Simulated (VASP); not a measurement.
A run of VASP 6.6.1 is set up as follows.

INCAR

```
PREC = Accurate ; ENCUT = 520
EDIFF = 1E-6 ; ISMEAR = 0
SIGMA = 0.1 ; LREAL = False
LASPH = True ; NELM = 120
ALGO = Normal ; ISIF = 2
LWAVE = False ; LCHARG = False
LDIPOL = True ; IDIPOL = 3
DIPOL = 0.5 0.5 0.395 ; GGA = PE
NBANDS = 16 ; GGA_COMPAT = False
NELMDL = -8
```

KPOINTS

```
Automatic mesh
0
Gamma
  9 9 1
```

POSCAR

```
Mg5C
1.0
    3.2100692854      0.0000000000      0.0000000000
   -1.6050346427      2.7800015490      0.0000000000
    0.0000000000      0.0000000000     25.8140888362
Mg C
5 1
Direct
    0.6666666667      0.3333333333      0.1549541425
    0.3333333333      0.6666666667      0.2544717546
    0.6666666667      0.3333333333      0.3540573764
    0.3333333333      0.6666666667      0.4536480533
    0.6666666667      0.3333333333      0.5545068403
    1.0000000000      1.0000000000      0.5958107287
```

Potentials or basis: VASP PAW PBE potentials, release 64 (Mg, C).

Command:

```console
$ cat potpaw_PBE.64/Mg/POTCAR potpaw_PBE.64/C/POTCAR > POTCAR
$ mpirun -np 1 vasp_std > vasp.out
```

Q: What does it give for the largest force?

A: 0.103 eV/Å.

Q: What does it give for the band gap on the k mesh?

A: Zero (bands 7 and 8 overlap by 0.12 eV).

Forces in eV/Å, atoms in the order of the input:
```
Mg   0.000  0.000 -0.057
Mg   0.000  0.000  0.088
Mg   0.000  0.000 -0.041
Mg   0.000  0.000 -0.098
Mg   0.000  0.000  0.103
C    0.000  0.000  0.004
```

The PBE single point behind this (6 atoms in its input) took 1.9 min (wall time) on one MPI rank of Intel Xeon 8481C. The host was shared with other jobs, which can slow a run.
